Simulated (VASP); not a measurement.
# MgO2 (I4/mcm) in VASP: a series of runs

MgO2 is run at these levels: PBE; tasks: single point, relaxation of cell and atoms.

Program: VASP 6.6.1. These are calculated values, not measurements. Logs are shortened: lines on timing, memory, paths and dates and some standing lists are left out, and cuts for length are marked.

## (1) The cell of the first run

It takes space group I4/mcm (No. 140, tetragonal). The conventional cell has a = 4.391 Å, b = 4.391 Å, c = 5.396 Å, α = 90.00°, β = 90.00°, γ = 90.00°. Mg (site symmetry 422) has 8 O at 2.21 Å and 2 Mg at 2.70 Å within 2.9 Å. O (site symmetry m2m) has 1 O at 1.49 Å within 2.0 Å.

## (2) Single point, PBE (8.67 Å³/atom)

The input, INCAR:

```
SYSTEM = MgO2
PREC = Accurate ; ENCUT = 750
EDIFF = 1E-6 ; ISMEAR = 0
SIGMA = 0.02 ; LREAL = .FALSE.
LASPH = .TRUE. ; NELM = 120
ALGO = Normal ; ISIF = 2
LWAVE = .FALSE. ; LCHARG = .FALSE.
GGA = PE ; NBANDS = 31
GGA_COMPAT = .FALSE.
```

The input, KPOINTS:

```
regular mesh
0
G
  8 8 8
  0 0 0
```

The input, POSCAR:

```
MgO2
1.0
   -2.1954481620      2.1954481620      2.6980514580
    2.1954481620     -2.1954481620      2.6980514580
    2.1954481620      2.1954481620     -2.6980514580
Mg O
2 4
Direct
    0.2500000000      0.2500000000      0.0000000000
    0.7500000000      0.7500000000      0.0000000000
    0.1201985330      0.6201985330      0.7403970659
    0.6201985330      0.8798014670      0.5000000000
    0.8798014670      0.3798014670      0.2596029341
    0.3798014670      0.1201985330      0.5000000000
```

Potentials or basis: VASP PAW PBE potentials, release 64 (Mg_sv, O).

Run with:

```bash
> cat potpaw_PBE.64/Mg_sv/POTCAR potpaw_PBE.64/O/POTCAR > POTCAR
> mpirun -np 1 vasp_std > vasp.out
```

OUTCAR:

```text
SYSTEM = MgO2
   PREC = Accurate
   ENCUT = 750
   EDIFF = 1E-6
   ISMEAR = 0
   LREAL = .FALSE.
   LASPH = .TRUE.
   NELM = 120
   ISIF = 2
   GGA = PE

 ion  position               nearest neighbor table
   1  0.250  0.250  0.000-
   2  0.750  0.750  0.000-
   3  0.120  0.620  0.740-   5 1.49
   4  0.620  0.880  0.500-   6 1.49
   5  0.880  0.380  0.260-   3 1.49
   6  0.380  0.120  0.500-   4 1.49

  LATTYP: Found a body centered tetragonal cell.
 ALAT       =     4.3908963240
 C/A-ratio  =     1.2289297031

  Lattice vectors:

 A1 = (  -2.1954481620,   2.1954481620,   2.6980514580)
 A2 = (   2.1954481620,  -2.1954481620,   2.6980514580)
 A3 = (   2.1954481620,   2.1954481620,  -2.6980514580)

Analysis of symmetry for initial positions (statically):
=====================================================================
 Subroutine PRICEL returns:
 Original cell was already a primitive cell.

 Routine SETGRP: Setting up the symmetry group for a
 body centered tetragonal supercell.

 Subroutine GETGRP returns: Found 16 space group operations
 (whereof  8 operations were pure point group operations)
 out of a pool of 16 trial point group operations.

The static configuration has the point symmetry C_4h.
 The point group associated with its full space group is D_4h.

Analysis of symmetry for dynamics (positions and initial velocities):
=====================================================================
 Subroutine PRICEL returns:
 Original cell was already a primitive cell.

 Routine SETGRP: Setting up the symmetry group for a
 body centered tetragonal supercell.

 Subroutine GETGRP returns: Found 16 space group operations
 (whereof  8 operations were pure point group operations)
 out of a pool of 16 trial point group operations.

The dynamic configuration has the point symmetry C_4h.
 The point group associated with its full space group is D_4h.

 Subroutine INISYM returns: Found 16 space group operations
 (whereof  8 operations are pure point group operations),
 and found     1 'primitive' translations

----------------------------------------------------------------------------------------

                                     Primitive cell

  volume of cell :      52.0184

  direct lattice vectors                    reciprocal lattice vectors
    -2.195448162  2.195448162  2.698051458     0.000000000  0.227743933  0.185318927
     2.195448162 -2.195448162  2.698051458     0.227743933  0.000000000  0.185318927
     2.195448162  2.195448162 -2.698051458     0.227743933  0.227743933  0.000000000

  length of vectors
     4.113327963  4.113327963  4.113327963     0.293616082  0.293616082  0.322078559

  position of ions in fractional coordinates (direct lattice)
     0.250000000  0.250000000  0.000000000
     0.750000000  0.750000000  0.000000000
     0.120198533  0.620198533  0.740397066
     0.620198533  0.879801467  0.500000000
     0.879801467  0.379801467  0.259602934
     0.379801467  0.120198533  0.500000000

  ion indices of the primitive-cell ions
   primitive index   ion index
                 1           1
                 2           2
                 3           3
                 4           4
                 5           5
                 6           6

----------------------------------------------------------------------------------------

 KPOINTS: regular mesh

Automatic generation of k-mesh.
 Grid dimensions read from file:
 generate k-points for:    8    8    8

 Generating k-lattice:

  Cartesian coordinates                     Fractional coordinates (reciprocal lattice)
     0.000000000  0.028467992  0.023164866     0.125000000 -0.000000000  0.000000000
     0.028467992  0.000000000  0.023164866    -0.000000000  0.125000000  0.000000000
     0.028467992  0.028467992  0.000000000     0.000000000  0.000000000  0.125000000

  Length of vectors
     0.036702010  0.036702010  0.040259820

  Shift w.r.t. Gamma in fractional coordinates (k-lattice)
     0.000000000  0.000000000  0.000000000

 Subroutine IBZKPT returns following result:
 ===========================================

 Found     59 irreducible k-points:

 Following reciprocal coordinates:
            Coordinates               Weight
  0.000000  0.000000  0.000000      1.000000
  0.125000 -0.000000  0.000000      8.000000
  0.250000 -0.000000  0.000000      8.000000
  0.375000  0.000000  0.000000      8.000000
  0.500000 -0.000000  0.000000      4.000000
  0.125000  0.125000  0.000000      8.000000
[... 16 lines left out ...]
  0.250000  0.125000  0.125000     16.000000
  0.375000  0.125000  0.125000      8.000000
 [... further k-points ...]
   k-points           NKPTS =     59   k-points in BZ     NKDIM =     59   number of bands    NBANDS=     31
   number of dos      NEDOS =    301   number of ions     NIONS =      6
   total plane-waves  NPLWV =  64000
   dimension x,y,z NGX =    40 NGY =   40 NGZ =   40
   dimension x,y,z NGXF=    80 NGYF=   80 NGZF=   80
   ions per type =               2   4
   NGX,Y,Z   is equivalent  to a cutoff of  16.17, 16.17, 16.17 a.u.
   NGXF,Y,Z  is equivalent  to a cutoff of  32.33, 32.33, 32.33 a.u.
 SYSTEM =  MgO2
   PREC   = accura    normal or accurate (medium, high low for compatibility)
   ISTART =      0    job   : 0-new  1-cont  2-samecut
   ICHARG =      2    charge: 1-file 2-atom 10-const
   ISPIN  =      1    spin polarized calculation?
   LNONCOLLINEAR =      F non collinear calculations
   LSORBIT =      F    spin-orbit coupling
   LASPH  =      T    aspherical Exc in radial PAW
   ENCUT  =  750.0 eV  55.12 Ry    7.42 a.u.   9.19  9.19  9.19*2*pi/ulx,y,z
   NELM   =    120;   NELMIN=  2; NELMDL= -5     # of ELM steps
   EDIFF  = 0.1E-05   stopping-criterion for ELM
   LREAL  =      F    real-space projection
   EDIFFG = 0.1E-04   stopping-criterion for IOM
   NSW    =      0    number of steps for IOM
   IBRION =     -1    ionic relax: 0-MD 1-quasi-New 2-CG
   NFREE  =      0    steps in history (QN), initial steepest desc. (CG)
   ISIF   =      2    stress and relaxation
   ISYM   =      2    0-nonsym 1-usesym 2-fastsym
   POTIM  = 0.5000    time-step for ionic-motion
   TEBEG  =    0.0;   TEEND  =   0.0 temperature during run
   PSTRESS=    0.0 pullay stress
   NELECT =      44.0000    total number of electrons
   NUPDOWN=      -1.0000    fix difference up-down
   EMIN   =  10.00;   EMAX   =-10.00  energy-range for DOS
   EFERMI =   0.00;   METHOD = LEGACY
   ISMEAR =     0;   SIGMA  =   0.02  broadening in eV -4-tet -1-fermi 0-gaus
   EFERMI_NEDOS =   21; number of points for ismear=-14 and -15
   IALGO  =     38    algorithm
   IMIX   =      4    mixing-type and parameters
     AMIX     =   0.40;   BMIX     =  1.00
     AMIX_MAG =   1.60;   BMIX_MAG =  1.00
  volume/ion in A,a.u.               =       8.67        58.51
  Fermi-wavevector in a.u.,A,eV,Ry     =   1.548247  2.925762 32.614092  2.397068
  Thomas-Fermi vector in A             =   2.653224
   LORBIT       =      0    0 simple, 1 ext, 2 COOP (PROOUT), +10 PAW based schemes
   GGA     = PE    functional components
   LHFCALC =     F    Hartree Fock is set to
   AEXX    =    0.0000 exact exchange contribution
   IVDW    =     0    specifies the selected vdW correction
   LEPSILON=     F    determine dielectric tensor
   LRPA    =     F    only Hartree local field effects (RPA)
 non-spin polarized calculation
 Gauss-broadening in eV      SIGMA  =   0.02
  energy-cutoff  :      750.00
  volume of cell :       52.02
 maximum number of plane-waves:      2440
 NGX is ok and might be reduce to    40
   NGX = 19   NGY = 19   NGZ = 19

 number of electron      44.0000007 magnetization

 Free energy of the ion-electron system (eV)
  ---------------------------------------------------
  ext. energy  EPLUGINS =         0.00000000
  ---------------------------------------------------
  free energy    TOTEN  =       -31.74630698 eV

  energy without entropy =      -31.74630698  energy(sigma->0) =      -31.74630698

 E-fermi :   4.9725     XC(G=0): -11.5650

 val. band max:        4.8820174688   @ k =   0.5000   0.5000   0.5000
 cond. band min:       7.6652099758   @ k =  -0.2500   0.2500   0.2500
 fundamental gap:      2.7831925070
 Fermi energy:         4.9724895817

 k-point     1 :       0.0000    0.0000    0.0000
  band No.  band energies     occupation
      1     -69.7764      2.00000
      2     -69.7635      2.00000
      3     -36.6077      2.00000
      4     -36.5291      2.00000
      5     -36.5291      2.00000
      6     -36.5197      2.00000
[... 23 lines left out ...]
     30      17.4811      0.00000
     31      17.7879      0.00000

 k-point     2 :       0.1250   -0.0000    0.0000
  band No.  band energies     occupation
      1     -69.7759      2.00000
      2     -69.7641      2.00000
      3     -36.6044      2.00000
      4     -36.5290      2.00000
      5     -36.5289      2.00000
      6     -36.5203      2.00000
[... 23 lines left out ...]
     30      17.3510      0.00000
     31      17.6530      0.00000

 k-point     3 :       0.2500   -0.0000    0.0000
  band No.  band energies     occupation
      1     -69.7745      2.00000
      2     -69.7655      2.00000
      3     -36.5944      2.00000
      4     -36.5284      2.00000
      5     -36.5283      2.00000
      6     -36.5256      2.00000
[... 23 lines left out ...]
     30      17.0483      0.00000
     31      17.7146      0.00000

 k-point     4 :       0.3750    0.0000    0.0000
  band No.  band energies     occupation
      1     -69.7724      2.00000
      2     -69.7675      2.00000
      3     -36.5791      2.00000
      4     -36.5420      2.00000
      5     -36.5275      2.00000
      6     -36.5270      2.00000
[... 23 lines left out ...]
     30      16.5007      0.00000
     31      18.2268      0.00000

 k-point     5 :       0.5000   -0.0000    0.0000
  band No.  band energies     occupation
      1     -69.7700      2.00000
      2     -69.7700      2.00000
      3     -36.5609      2.00000
      4     -36.5609      2.00000
      5     -36.5259      2.00000
      6     -36.5259      2.00000
[... 23 lines left out ...]
     30      16.0460      0.00000
     31      18.9590      0.00000
[... 542 lines left out ...]
     30      16.2763      0.00000
     31      19.9798      0.00000

 k-point    22 :       0.1250    0.1250    0.1250
  band No.  band energies     occupation
      1     -69.7741      2.00000
      2     -69.7657      2.00000
      3     -36.5952      2.00000
      4     -36.5330      2.00000
      5     -36.5322      2.00000
      6     -36.5247      2.00000
[... 23 lines left out ...]
     30      16.7847      0.00000
     31      18.4738      0.00000

 k-point    23 :       0.2500    0.1250    0.1250
  band No.  band energies     occupation
      1     -69.7722      2.00000
      2     -69.7677      2.00000
      3     -36.5796      2.00000
      4     -36.5417      2.00000
      5     -36.5352      2.00000
      6     -36.5348      2.00000
[... 23 lines left out ...]
     30      16.1133      0.00000
     31      19.3456      0.00000

 k-point    24 :       0.3750    0.1250    0.1250
  band No.  band energies     occupation
      1     -69.7699      2.00000
      2     -69.7699      2.00000
      3     -36.5608      2.00000
      4     -36.5608      2.00000
      5     -36.5360      2.00000
      6     -36.5360      2.00000
[... 23 lines left out ...]
     30      15.8389      0.00000
     31      19.9643      0.00000

 [... further k-points ...]
[... 5 lines left out ...]
  --------------------------------------------------------------------------------------
  -------------------------------------------------------------------------------------
  Total        1.4577699      1.4577699      1.2998710      0.0000000      0.0000000      0.0000000
  in kB       44.8996527     44.8996527     40.0363289      0.0000000      0.0000000      0.0000000
  external PRESSURE =      43.2785448 kB  Pullay stress =       0.0000000 kB

 VOLUME and BASIS-vectors are now :
 -----------------------------------------------------------------------------
  energy-cutoff  :      750.00
  volume of cell :       52.02
      direct lattice vectors                 reciprocal lattice vectors
    -2.195448162  2.195448162  2.698051458     0.000000000  0.227743933  0.185318927
     2.195448162 -2.195448162  2.698051458     0.227743933  0.000000000  0.185318927
     2.195448162  2.195448162 -2.698051458     0.227743933  0.227743933  0.000000000

 POSITION                                       TOTAL-FORCE (eV/Angst)
 -----------------------------------------------------------------------------------
      0.00000      0.00000      1.34903        -0.000000      0.000000     -0.000000
      0.00000      0.00000      4.04708        -0.000000      0.000000     -0.000000
      2.72323      0.52778      0.00000         0.083165      0.083165     -0.000000
      1.66767      0.52778      2.69805        -0.083165      0.083165      0.000000
     -0.52778      1.66767      2.69805        -0.083165     -0.083165      0.000000
      0.52778      1.66767      0.00000         0.083165     -0.083165     -0.000000
 -----------------------------------------------------------------------------------
    total drift:                               -0.000000     -0.000000      0.000000

  FREE ENERGIE OF THE ION-ELECTRON SYSTEM (eV)
  ---------------------------------------------------
  free  energy   TOTEN  =       -31.7463069765 eV

  energy  without entropy=      -31.7463069765  energy(sigma->0) =      -31.74630698
```

Run time: 4.9 min. Hardware: 1 thread of AMD EPYC, shared host; peak memory 0.27 GiB.

Results:

* Free energy: -31.7463 eV
* Pressure: 4.3 GPa
* Largest force: 0.118 eV/Å
* Band gap on the k mesh: 2.78 eV (least direct gap 3.65 eV)

Forces in eV/Å, atoms in the order of the input:
```
Mg   0.000  0.000  0.000
Mg   0.000  0.000  0.000
O    0.083  0.083  0.000
O   -0.083  0.083  0.000
O   -0.083 -0.083  0.000
O    0.083 -0.083  0.000
```

Caveat: the cell stands under pressure. A k mesh can miss the band edges.

## (3) Single point, PBE

This run uses another cell than the first one, of 8.94 Å³/atom.

The input, INCAR:

```
SYSTEM = MgO2
PREC = Accurate ; ENCUT = 750
EDIFF = 1E-6 ; ISMEAR = 0
SIGMA = 0.02 ; LREAL = .False.
LASPH = .True. ; NELM = 120
ALGO = Normal ; ISIF = 2
LWAVE = .False. ; LCHARG = .False.
GGA = PE ; NBANDS = 31
GGA_COMPAT = .False.
```

The input, KPOINTS:

```
Automatic mesh
0
Gamma
  8 8 8
  0 0 0
```

The input, POSCAR:

```
MgO2
1.0
   -2.2152601511      2.2152601511      2.7319666774
    2.2152601511     -2.2152601511      2.7319666774
    2.2152601511      2.2152601511     -2.7319666774
Mg O
2 4
Direct
    0.2500000000      0.2500000000      0.0000000000
    0.7500000000      0.7500000000      0.0000000000
    0.1196743125      0.6196743125      0.7393486249
    0.6196743125      0.8803256875      0.5000000000
    0.8803256875      0.3803256875      0.2606513751
    0.3803256875      0.1196743125      0.5000000000
```

Potentials or basis: VASP PAW PBE potentials, release 64 (Mg_sv, O).

Run with:

```bash
> cat potpaw_PBE.64/Mg_sv/POTCAR potpaw_PBE.64/O/POTCAR > POTCAR
> mpirun -np 1 vasp_std > vasp.out
```

Wall time 3.8 min (1 thread of Intel Xeon Platinum 8375C at 2.90GHz (Ice Lake), shared host); peak memory 0.3 GiB.

It converged, with:

```yaml
Free_energy: -31.7736 eV
Pressure: -0.2 GPa
Largest_force: 0.113 eV/Å
Band_gap_on_the_k_mesh: 2.70 eV (least direct gap 3.57 eV)
```

Forces in eV/Å, atoms in the order of the input:
```
Mg   0.000  0.000  0.000
Mg   0.000  0.000  0.000
O    0.080  0.080  0.000
O   -0.080  0.080  0.000
O   -0.080 -0.080  0.000
O    0.080 -0.080  0.000
```

Stress tensor (GPa, compression positive):
```
-0.02  0.00  0.00
 0.00 -0.02  0.00
 0.00  0.00 -0.60
```

Levels at points of the mesh, in eV from the valence-band top:
```csv
k point,band 20,band 21,band 22,band 23,band 24,band 25
"(0.00, 0.00, 0.00)",-2.58,-2.58,-0.26,4.04,4.04,4.54
"(0.50, 0.00, 0.00)",-1.96,-1.70,-1.70,2.98,2.98,7.66
"(0.50, 0.50, 0.00)",-1.87,-1.60,-1.17,3.54,3.94,7.43
"(0.50, 0.50, 0.50)",-1.20,-1.20,0.00,3.76,3.76,8.78
```

## (4) Single point, PBE

This run uses another cell than the first one, of 8.63 Å³/atom.

The input, INCAR:

```
ALGO = Normal ; EDIFF = 1E-6
ENCUT = 750 ; GGA = PE
GGA_COMPAT = F ; ISIF = 2
ISMEAR = 0 ; LASPH = T
LCHARG = T ; LELF = T
LREAL = F ; LVHAR = T
LWAVE = F ; NBANDS = 31
NELM = 120 ; PREC = Accurate
SIGMA = 0.1
```

The input, KPOINTS:

```
k-points
0
Gamma
  6 6 6
```

The input, POSCAR:

```
MgO2
1.0
   -2.2358364300      2.2358364300      2.5899110000
    2.2358364300     -2.2358364300      2.5899110000
    2.2358364300      2.2358364300     -2.5899110000
Mg O
2 4
Direct
    0.2500000000      0.2500000000      0.0000000000
    0.7500000000      0.7500000000      0.0000000000
    0.1151000000      0.6151000000      0.7302000000
    0.6151000000      0.8849000000      0.5000000000
    0.8849000000      0.3849000000      0.2698000000
    0.3849000000      0.1151000000      0.5000000000
```

Run with:

```bash
> cat potpaw_PBE.64/Mg_sv/POTCAR potpaw_PBE.64/O/POTCAR > POTCAR
> mpirun -np 1 vasp_std > vasp.out
```

It took 41 s on 1 thread of Intel Xeon 6975P-C (Granite Rapids), shared host; peak memory 0.25 GiB.

Results (log left out):

```yaml
Free_energy: -31.5384 eV
Pressure: 5.3 GPa
Largest_force: 1.093 eV/Å
Band_gap_on_the_k_mesh: 3.26 eV (least direct gap 4.04 eV)
```

Forces in eV/Å, atoms in the order of the input:
```
Mg   0.000  0.000  0.000
Mg   0.000  0.000  0.000
O    0.773  0.773  0.000
O   -0.773  0.773  0.000
O   -0.773 -0.773  0.000
O    0.773 -0.773  0.000
```

Stress tensor (GPa, compression positive):
```
-1.37  0.00  0.00
 0.00 -1.37  0.00
 0.00  0.00 18.59
```

Levels at points of the mesh, in eV from the valence-band top:
```
           k point  band 20  band 21  band 22  band 23  band 24  band 25
(0.00, 0.00, 0.00)    -2.40    -2.40    -0.38     4.66     4.66     5.16
(0.50, 0.00, 0.00)    -1.99    -1.43    -1.43     3.50     3.50     8.07
(0.50, 0.50, 0.00)    -1.93    -1.52    -0.88     3.99     4.57     7.38
(0.50, 0.50, 0.50)    -0.91    -0.91     0.00     4.28     4.28     8.88
```

Caveat: the cell stands under pressure; forces of over 1 eV/Å act on the atoms, so gaps and moduli don't describe the material at rest.

(Part 1 of 2 ends here.)
